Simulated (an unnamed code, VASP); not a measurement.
## One calculation of NbP, two programs

INCAR

```
PREC = Accurate ; ENCUT = 520
EDIFF = 1E-6 ; ISMEAR = -1
SIGMA = 0.05 ; LREAL = F
LASPH = T ; NELM = 60
ALGO = Normal ; ISIF = 2
LWAVE = F ; LCHARG = F
GGA = PS ; NBANDS = 26
```

KPOINTS

```
regular mesh
0
Gamma
  11 11 11
```

File POSCAR:

```
NbP
1.0
   -1.6749232544      1.6749232544      5.7401081759
    1.6749232544     -1.6749232544      5.7401081759
    1.6749232544      1.6749232544     -5.7401081759
Nb P
2 2
Direct
    0.2535610000      0.7355820000      0.4782830000
    0.4981910000      0.4931210000     -0.0114830000
    0.8469440000      0.3140820000      0.4953790000
    0.0665200000      0.0782870000     -0.0100490000
```

The input input.yaml:

```yaml
crystal:
  lattice:
    - [-1.6749232544, 1.6749232544, 5.7401081759]
    - [1.6749232544, -1.6749232544, 5.7401081759]
    - [1.6749232544, 1.6749232544, -5.7401081759]
  atoms:
    - { symbol: Nb, position: [0.253561, 0.735582, 0.478283] }
    - { symbol: Nb, position: [0.498191, 0.493121, -0.011483] }
    - { symbol: P, position: [0.846944, 0.314082, 0.495379] }
    - { symbol: P, position: [0.06652, 0.078287, -0.010049] }
kpoints:
  mp_grid: { grid: [11, 11, 11] }
scf:
  occupations: { method: fermi_dirac, width: 0.05 }
hamiltonian:
  xc: pbesol
  pseudopotentials: { kind: all_electron, lapw: { basis_error: 0.001 } }
output:
  forces: true
  stress: true
  eigenvalues: true
  populations: true
```

Change from the starting cell: atoms moved at random, drawn with an rms of 0.05 Å.

Alike in both runs: task single point; functional PBEsol; k mesh 11 × 11 × 11; occupations fermi-dirac, width 0.05 eV; no spin polarisation.

|  | VASP | unnamed code |
| --- | --- | --- |
| version | VASP 6.6.1 | unnamed code |
| potentials or method | VASP PAW PBE potentials, release 64 (Nb_sv, P), cutoff 520 eV | all-electron LAPW, scalar-relativistic |

```csv
,VASP,unnamed code,unnamed code less VASP
gap on the k mesh at the Fermi level (eV),none,none,-
pressure (GPa),-6.0,-5.8,+0.21
"traceless stress, the component that is largest in VASP (GPa)",-2.12,-2.13,-0.009
rms of the force components (eV/Å),0.546,0.546,-0.0003
```

VASP's potentials were made for PBE, not for PBEsol. Atom by atom the forces differ by 0.001 eV/Å (rms over components). A gap of «none» marks a metal or a gap that the smearing closes. The unnamed code ran all-electron here, and VASP with PAW potentials.

Time and hardware:

|  | VASP | unnamed code |
| --- | --- | --- |
| wall time | not given | 12 min |
| run on | 1 core | 2 threads |
| processor | Intel Xeon 8259CL | Intel Xeon at 2.5 GHz (Skylake/Cascade Lake) |
| launch command | `mpirun -np 1 vasp_std > vasp.out` | `dft run input.yaml --threads 2 --pin off --max-ram 8192MiB --backend cpu --events-out ev --progress --plain --runs-dir out` |

Each run was timed once on a shared host, so it is rough. A run may also have computed things that aren't shown. The unnamed code was a development build. These times show the scale of the cost.
